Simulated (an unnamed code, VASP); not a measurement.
## Be: VASP beside the unnamed code

File INCAR:

```
PREC = Accurate
ENCUT = 600
EDIFF = 1E-7
ISMEAR = 0
SIGMA = 0.1
LREAL = F
LASPH = T
NELM = 100
ALGO = Fast
ISIF = 3
LWAVE = F
LCHARG = F
GGA = PS
IBRION = 2
NSW = 100
EDIFFG = -0.01
```

File KPOINTS:

```
regular mesh
0
Gamma
  27 27 16
```

File POSCAR:

```
Be
1.0
    2.2560654381      0.0000000000      0.0000000000
   -1.1280327190      1.9538099820      0.0000000000
    0.0000000000      0.0000000000      3.5425921521
Be
2
Direct
    0.3333333333      0.6666666667      0.2500000000
    0.6666666667      0.3333333333      0.7500000000
```

Input for the unnamed code:

```yaml
crystal:
  lattice:
    - [2.2560654381, 0.0, 0.0]
    - [-1.128032719, 1.953809982, 0.0]
    - [0.0, 0.0, 3.5425921521]
  atoms:
    - { symbol: Be, position: [0.3333333333, 0.6666666667, 0.25] }
    - { symbol: Be, position: [0.6666666667, 0.3333333333, 0.75] }
basis:
  ecutwfc: 420
kpoints:
  mp_grid: { grid: [27, 27, 16] }
hamiltonian:
  xc: pbesol
scf:
  occupations: { method: gaussian, width: 0.1 }
output:
  forces: true
  stress: true
  eigenvalues: true
relax:
  adjacent_minimum: "off"
  f_tol: 0.01
  max_steps: 80
  cell: { stress_tol: 0.05 }
```

Change from the starting cell: the structure that the rattled omega type (P6/mmm, No. 191) fell into.

Alike in both runs: task relaxation of cell and atoms; functional PBEsol; k mesh 27 × 27 × 16; occupations gaussian, width 0.1 eV; no spin polarisation.

|  | VASP | unnamed code |
| --- | --- | --- |
| version | VASP 6.6.1 | unnamed code |
| potentials or method | VASP PAW PBE potentials, release 64 (Be) | scalar-relativistic, plane waves, PAW |
| plane-wave cutoff (eV) | 600 | 420 |
| valence electrons in the cell | 4 | 4 |

```csv
,VASP,unnamed code,unnamed code less VASP
"gap on the k mesh at the Fermi level, each at its own relaxed structure (eV)",none,none,-
relaxed volume (Å³/atom),7.86,7.84,-0.020
relaxed length of the cell vector where the two differ most in proportion (Å),2.259,2.257,-0.0019
```

VASP's potentials were made for PBE, not for PBEsol. A gap of «none» marks a metal or a gap that the smearing closes.
